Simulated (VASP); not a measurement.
# ZnS (R3m) in VASP: single point with HSE06

Aim: the single point of ZnS with HSE06.

Everything below comes from runs of VASP 6.6.1. Logs are shortened: lines on timing, memory, paths and dates and some standing lists are left out, and cuts for length are marked.

## (1) The cell of the first run

The structure is trigonal, space group R3m (No. 160). Conventional cell: a = 3.924 Å, b = 3.924 Å, c = 9.169 Å, α = 90.00°, β = 90.00°, γ = 120.00°. Zn (site symmetry 3m) has 4 S at 2.34 to 2.38 Å within 3.1 Å. Within 3.1 Å of S (site symmetry 3m) lie 4 Zn at 2.34 to 2.38 Å.

## (2) Single point, HSE06 (epitaxial 111 strain +3.0%)

File POSCAR:

```
ZnS
1.0
   -0.0852774290      2.6896309775      2.6896309775
    2.6896309775     -0.0852774290      2.6896309775
    2.6896309775      2.6896309775     -0.0852774290
Zn S
1 1
Direct
   -0.0025821238     -0.0025821238     -0.0025821238
    0.2525821238      0.2525821238      0.2525821238
```

File INCAR.step1:

```
SYSTEM = ZnS
PREC     = Accurate       ! precision mode
ENCUT    = 520            ! plane-wave cutoff, eV
EDIFF    = 1E-5           ! SCF threshold, eV
ISMEAR   = 0              ! smearing method
SIGMA    = 0.01           ! smearing width, eV
LREAL    = .False.        ! projectors in reciprocal space
LASPH    = .True.         ! aspherical terms in the spheres
NELM     = 80             ! most SCF steps
ALGO     = Normal         ! electronic algorithm
ISIF     = 2              ! what is computed and relaxed
LWAVE    = .True.         ! write WAVECAR
LCHARG   = .False.        ! write CHGCAR
NBANDS   = 16             ! bands
GGA      = PE             ! functional
```

File INCAR.step2:

```
SYSTEM = ZnS
PREC     = Accurate       ! precision mode
ENCUT    = 520            ! plane-wave cutoff, eV
EDIFF    = 1E-7           ! SCF threshold, eV
ISMEAR   = 0              ! smearing method
SIGMA    = 0.01           ! smearing width, eV
LREAL    = .False.        ! projectors in reciprocal space
LASPH    = .True.         ! aspherical terms in the spheres
NELM     = 80             ! most SCF steps
ALGO     = Normal         ! electronic algorithm
ISIF     = 2              ! what is computed and relaxed
LWAVE    = .False.        ! write WAVECAR
LCHARG   = .False.        ! write CHGCAR
GGA      = PE             ! functional
LHFCALC  = .True.         ! exact exchange
HFSCREEN = 0.2079         ! screening, 1/A
PRECFOCK = Normal       
NBANDS   = 16             ! bands
ISTART   = 1
```

File KPOINTS:

```
Automatic mesh
0
Gamma
  6 6 6
  0 0 0
```

Potentials or basis: VASP PAW PBE potentials, release 64 (Zn, S).

Launch:

```bash
cat potpaw_PBE.64/Zn/POTCAR potpaw_PBE.64/S/POTCAR > POTCAR
cp INCAR.step1 INCAR
mpirun -np 1 vasp_std > vasp.out
cp INCAR.step2 INCAR
mpirun -np 1 vasp_std > vasp.out
```

OUTCAR:

```text
SYSTEM = ZnS
   PREC = Accurate
   ENCUT = 520
   EDIFF = 1E-7
   ISMEAR = 0
   LREAL = .False.
   LASPH = .True.
   NELM = 80
   ISIF = 2
   GGA = PE
   LHFCALC = .True.
   HFSCREEN = 0.2079
   PRECFOCK = Normal
   ISTART = 1

 ion  position               nearest neighbor table
   1  0.997  0.997  0.997-   2 2.34   2 2.38   2 2.38   2 2.38
   2  0.253  0.253  0.253-   1 2.34   1 2.38   1 2.38   1 2.38

  LATTYP: Found a trigonal (rhomboedric) cell.
 ALAT       =     3.8046684258
 COS(alpha) =     0.4680587413

  Lattice vectors:

 A1 = (  -0.0852774290,   2.6896309775,   2.6896309775)
 A2 = (   2.6896309775,  -0.0852774290,   2.6896309775)
 A3 = (   2.6896309775,   2.6896309775,  -0.0852774290)

Analysis of symmetry for initial positions (statically):
=====================================================================
 Subroutine PRICEL returns:
 Original cell was already a primitive cell.

 Routine SETGRP: Setting up the symmetry group for a
 trigonal (rhombohedral) supercell.

 Subroutine GETGRP returns: Found  6 space group operations
 (whereof  6 operations were pure point group operations)
 out of a pool of 12 trial point group operations.

The static configuration has the point symmetry C_3v.

Analysis of symmetry for dynamics (positions and initial velocities):
=====================================================================
 Subroutine PRICEL returns:
 Original cell was already a primitive cell.

 Routine SETGRP: Setting up the symmetry group for a
 trigonal (rhombohedral) supercell.

 Subroutine GETGRP returns: Found  6 space group operations
 (whereof  6 operations were pure point group operations)
 out of a pool of 12 trial point group operations.

The dynamic configuration has the point symmetry C_3v.

 Subroutine INISYM returns: Found  6 space group operations
 (whereof  6 operations are pure point group operations),
 and found     1 'primitive' translations

----------------------------------------------------------------------------------------

                                     Primitive cell

  volume of cell :      40.7643

  direct lattice vectors                    reciprocal lattice vectors
    -0.085277429  2.689630977  2.689630977    -0.177283624  0.183088631  0.183088631
     2.689630977 -0.085277429  2.689630977     0.183088631 -0.177283624  0.183088631
     2.689630977  2.689630977 -0.085277429     0.183088631  0.183088631 -0.177283624

  length of vectors
     3.804668426  3.804668426  3.804668426     0.313803086  0.313803086  0.313803086

  position of ions in fractional coordinates (direct lattice)
     0.997417876  0.997417876  0.997417876
     0.252582124  0.252582124  0.252582124

  ion indices of the primitive-cell ions
   primitive index   ion index
                 1           1
                 2           2

----------------------------------------------------------------------------------------

 KPOINTS: Automatic mesh

Automatic generation of k-mesh.
 Grid dimensions read from file:
 generate k-points for:    6    6    6

 Generating k-lattice:

  Cartesian coordinates                     Fractional coordinates (reciprocal lattice)
    -0.029547271  0.030514772  0.030514772     0.166666667  0.000000000  0.000000000
     0.030514772 -0.029547271  0.030514772     0.000000000  0.166666667  0.000000000
     0.030514772  0.030514772 -0.029547271     0.000000000  0.000000000  0.166666667

  Length of vectors
     0.052300514  0.052300514  0.052300514

  Shift w.r.t. Gamma in fractional coordinates (k-lattice)
     0.000000000  0.000000000  0.000000000

 Subroutine IBZKPT returns following result:
 ===========================================

 Found     32 irreducible k-points:

 Following reciprocal coordinates:
            Coordinates               Weight
  0.000000  0.000000  0.000000      1.000000
  0.166667  0.000000  0.000000      6.000000
  0.333333  0.000000 -0.000000      6.000000
  0.500000  0.000000 -0.000000      3.000000
  0.166667  0.166667  0.000000      6.000000
  0.333333  0.166667 -0.000000     12.000000
[... 16 lines left out ...]
  0.500000  0.500000  0.166667      6.000000
 -0.333333  0.500000  0.166667     12.000000
 [... further k-points ...]
   k-points           NKPTS =     32   k-points in BZ     NKDIM =    216   number of bands    NBANDS=     16
   number of dos      NEDOS =    301   number of ions     NIONS =      2
   total plane-waves  NPLWV =  21952
   dimension x,y,z NGX =    28 NGY =   28 NGZ =   28
   dimension x,y,z NGXF=    56 NGYF=   56 NGZF=   56
   ions per type =               1   1
   NGX,Y,Z   is equivalent  to a cutoff of  12.23, 12.23, 12.23 a.u.
   NGXF,Y,Z  is equivalent  to a cutoff of  24.47, 24.47, 24.47 a.u.
 SYSTEM =  ZnS
   PREC   = accura    normal or accurate (medium, high low for compatibility)
   ISTART =      1    job   : 0-new  1-cont  2-samecut
   ICHARG =      0    charge: 1-file 2-atom 10-const
   ISPIN  =      1    spin polarized calculation?
   LNONCOLLINEAR =      F non collinear calculations
   LSORBIT =      F    spin-orbit coupling
   LASPH  =      T    aspherical Exc in radial PAW
   ENCUT  =  520.0 eV  38.22 Ry    6.18 a.u.   7.07  7.07  7.07*2*pi/ulx,y,z
   NELM   =     80;   NELMIN=  2; NELMDL=  0     # of ELM steps
   EDIFF  = 0.1E-06   stopping-criterion for ELM
   LREAL  =      F    real-space projection
   EDIFFG = 0.1E-05   stopping-criterion for IOM
   NSW    =      0    number of steps for IOM
   IBRION =     -1    ionic relax: 0-MD 1-quasi-New 2-CG
   NFREE  =      0    steps in history (QN), initial steepest desc. (CG)
   ISIF   =      2    stress and relaxation
   ISYM   =      3    0-nonsym 1-usesym 2-fastsym
   POTIM  = 0.5000    time-step for ionic-motion
   TEBEG  =    0.0;   TEEND  =   0.0 temperature during run
   PSTRESS=    0.0 pullay stress
   NELECT =      18.0000    total number of electrons
   NUPDOWN=      -1.0000    fix difference up-down
   EMIN   =  10.00;   EMAX   =-10.00  energy-range for DOS
   EFERMI =   0.00;   METHOD = LEGACY
   ISMEAR =     0;   SIGMA  =   0.01  broadening in eV -4-tet -1-fermi 0-gaus
   EFERMI_NEDOS =   21; number of points for ismear=-14 and -15
   IALGO  =     38    algorithm
   IMIX   =      1    mixing-type and parameters
     AMIX     =   0.40;   BMIX     =  1.00
     AMIX_MAG =   1.60;   BMIX_MAG =  1.00
  volume/ion in A,a.u.               =      20.38       137.55
  Fermi-wavevector in a.u.,A,eV,Ry     =   1.246634  2.355797 21.144768  1.554097
  Thomas-Fermi vector in A             =   2.380803
   LORBIT       =      0    0 simple, 1 ext, 2 COOP (PROOUT), +10 PAW based schemes
   GGA     = PE    functional components
   LHFCALC =     T    Hartree Fock is set to
   PRECFOCK=normal    Normal, Fast or Accurate (Low or Medium for compatibility)
   ENCUT4O =  -1.0   cutoff for four orbital integrals eV
   NKREDX  =     1    reduce k-point grid by
   NKREDY  =     1    reduce k-point grid by
   NKREDZ  =     1    reduce k-point grid by
   AEXX    =    0.2500 exact exchange contribution
   HFSCREEN=    0.2079 screening length (either q_TF or 0.3 A-1)
   HFSCREENC=   0.2079 screening length for correlation (either q_TF or 0.3 A-1)
   ENCUTFOCK=  -1.0 apply spherical cutoff to Coloumb kernel
   IVDW    =     0    specifies the selected vdW correction
   LEPSILON=     F    determine dielectric tensor
   LRPA    =     F    only Hartree local field effects (RPA)
 non-spin polarized calculation
 Gauss-broadening in eV      SIGMA  =   0.01
  energy-cutoff  :      520.00
  volume of cell :       40.76
 maximum number of plane-waves:      1128
  NGX = 24; NGY = 24; NGZ = 24

 number of electron      17.9999989 magnetization

 Free energy of the ion-electron system (eV)
  ---------------------------------------------------
  ext. energy  EPLUGINS =         0.00000000
  ---------------------------------------------------
  free energy    TOTEN  =        -8.35258211 eV

  energy without entropy =       -8.35258211  energy(sigma->0) =       -8.35258211

 E-fermi :   1.2827     XC(G=0):  -7.8539

 val. band max:        1.2361697128   @ k =   0.0000   0.0000   0.0000
 cond. band min:       4.2232451626   @ k =   0.0000   0.0000   0.0000
 fundamental gap:      2.9870754498
 Fermi energy:         1.2826862333

 k-point     1 :       0.0000    0.0000    0.0000
  band No.  band energies     occupation
      1     -12.9933      2.00000
      2      -6.6547      2.00000
      3      -6.6547      2.00000
      4      -6.6434      2.00000
      5      -6.2449      2.00000
      6      -6.2449      2.00000
[... 8 lines left out ...]
     15      14.2422      0.00000
     16      14.2847      0.00000

 k-point     2 :       0.1667    0.0000    0.0000
  band No.  band energies     occupation
      1     -12.7932      2.00000
      2      -6.6241      2.00000
      3      -6.6240      2.00000
      4      -6.6046      2.00000
      5      -6.2479      2.00000
      6      -6.2445      2.00000
[... 8 lines left out ...]
     15      13.5547      0.00000
     16      15.1161      0.00000

 k-point     3 :       0.3333    0.0000   -0.0000
  band No.  band energies     occupation
      1     -12.3462      2.00000
      2      -6.5722      2.00000
      3      -6.5713      2.00000
      4      -6.3868      2.00000
      5      -6.2421      2.00000
      6      -6.2303      2.00000
[... 8 lines left out ...]
     15      14.2156      0.00000
     16      14.4460      0.00000

 k-point     4 :       0.5000    0.0000   -0.0000
  band No.  band energies     occupation
      1     -12.0932      2.00000
      2      -6.5544      2.00000
      3      -6.5512      2.00000
      4      -6.2312      2.00000
      5      -6.2191      2.00000
      6      -6.0393      2.00000
[... 8 lines left out ...]
     15      15.5407      0.00000
     16      16.0873      0.00000

 k-point     5 :       0.1667    0.1667    0.0000
  band No.  band energies     occupation
      1     -12.7183      2.00000
      2      -6.6379      2.00000
      3      -6.5923      2.00000
      4      -6.5881      2.00000
      5      -6.2657      2.00000
      6      -6.2298      2.00000
[... 8 lines left out ...]
     15      14.6149      0.00000
     16      16.4366      0.00000

 k-point     6 :       0.3333    0.1667   -0.0000
  band No.  band energies     occupation
      1     -12.3451      2.00000
      2      -6.5804      2.00000
      3      -6.5333      2.00000
      4      -6.4724      2.00000
      5      -6.2530      2.00000
      6      -6.2155      2.00000
[... 8 lines left out ...]
     15      15.1669      0.00000
     16      16.3616      0.00000
[... 267 lines left out ...]
 k-point    21 :      -0.3333    0.3333    0.1667
  band No.  band energies     occupation
      1     -11.8431      2.00000
      2      -6.5106      2.00000
      3      -6.4601      2.00000
      4      -6.2883      2.00000
      5      -6.2421      2.00000
      6      -5.9075      2.00000
[... 8 lines left out ...]
     15      15.9924      0.00000
     16      16.5932      0.00000

 k-point    22 :      -0.1667    0.3333    0.1667
  band No.  band energies     occupation
      1     -12.0337      2.00000
      2      -6.5251      2.00000
      3      -6.4887      2.00000
      4      -6.3554      2.00000
      5      -6.2222      2.00000
      6      -6.1306      2.00000
[... 8 lines left out ...]
     15      16.1201      0.00000
     16      16.9698      0.00000

 k-point    23 :       0.5000    0.5000    0.1667
  band No.  band energies     occupation
      1     -11.8195      2.00000
      2      -6.5211      2.00000
      3      -6.4078      2.00000
      4      -6.3821      2.00000
      5      -6.1970      2.00000
      6      -5.9950      2.00000
[... 8 lines left out ...]
     15      16.5518      0.00000
     16      17.7182      0.00000

 k-point    24 :      -0.3333    0.5000    0.1667
  band No.  band energies     occupation
      1     -11.7545      2.00000
      2      -6.5025      2.00000
      3      -6.4196      2.00000
      4      -6.3247      2.00000
      5      -6.2213      2.00000
      6      -5.8748      2.00000
[... 8 lines left out ...]
     15      16.4183      0.00000
     16      17.3242      0.00000

 [... further k-points ...]

------------------------ aborting loop because EDIFF is reached ----------------------------------------

  FORCE on cell =-STRESS in cart. coord.  units (eV):
  Direction    XX          YY          ZZ          XY          YZ          ZX
  --------------------------------------------------------------------------------------
  -------------------------------------------------------------------------------------
  Total       -0.3752769     -0.3752769     -0.3752769      0.3724619      0.3724619      0.3724619
  in kB      -14.7496751    -14.7496751    -14.7496751     14.6390342     14.6390342     14.6390342
  external PRESSURE =     -14.7496751 kB  Pullay stress =       0.0000000 kB

 VOLUME and BASIS-vectors are now :
 -----------------------------------------------------------------------------
  energy-cutoff  :      520.00
  volume of cell :       40.76
      direct lattice vectors                 reciprocal lattice vectors
    -0.085277429  2.689630977  2.689630977    -0.177283624  0.183088631  0.183088631
     2.689630977 -0.085277429  2.689630977     0.183088631 -0.177283624  0.183088631
     2.689630977  2.689630977 -0.085277429     0.183088631  0.183088631 -0.177283624

 POSITION                                       TOTAL-FORCE (eV/Angst)
 -----------------------------------------------------------------------------------
      5.28031      5.28031      5.28031        -0.006922     -0.006922     -0.006922
      1.33717      1.33717      1.33717         0.006922      0.006922      0.006922
 -----------------------------------------------------------------------------------
    total drift:                               -0.000280     -0.000282     -0.000271

  FREE ENERGIE OF THE ION-ELECTRON SYSTEM (eV)
  ---------------------------------------------------
  free  energy   TOTEN  =        -8.3525821114 eV

  energy  without entropy=       -8.3525821114  energy(sigma->0) =       -8.35258211
```

Run time: 1.7 h. Hardware: 1 thread of Intel Xeon Platinum 8488C (Sapphire Rapids), shared host; peak memory 0.29 GiB.

Results:

```
Free energy            : -8.3526 eV
Pressure               : -1.5 GPa
Largest force          : 0.012 eV/Å
Band gap on the k mesh : 2.99 eV
```

Forces on the atoms (eV/Å):
```
Zn  -0.007 -0.007 -0.007
S    0.007  0.007  0.007
```

Levels at points of the mesh, in eV from the valence-band top:
```tsv
k point	band 7	band 8	band 9	band 10	band 11	band 12
(0.00, 0.00, 0.00)	-0.22	-0.22	0.00	2.99	7.35	7.35
(0.50, 0.00, 0.00)	-5.54	-1.03	-0.86	4.43	8.04	8.25
(0.50, 0.50, 0.00)	-4.97	-2.52	-2.19	4.22	5.19	12.01
(0.50, 0.50, 0.50)	-5.42	-1.17	-1.17	3.98	7.77	7.77
```

Caveat: the cell differs from its parent crystal (epitaxial 111 strain +3.0%); the PAW data sets were made with another functional, which shifts forces and pressure a little.
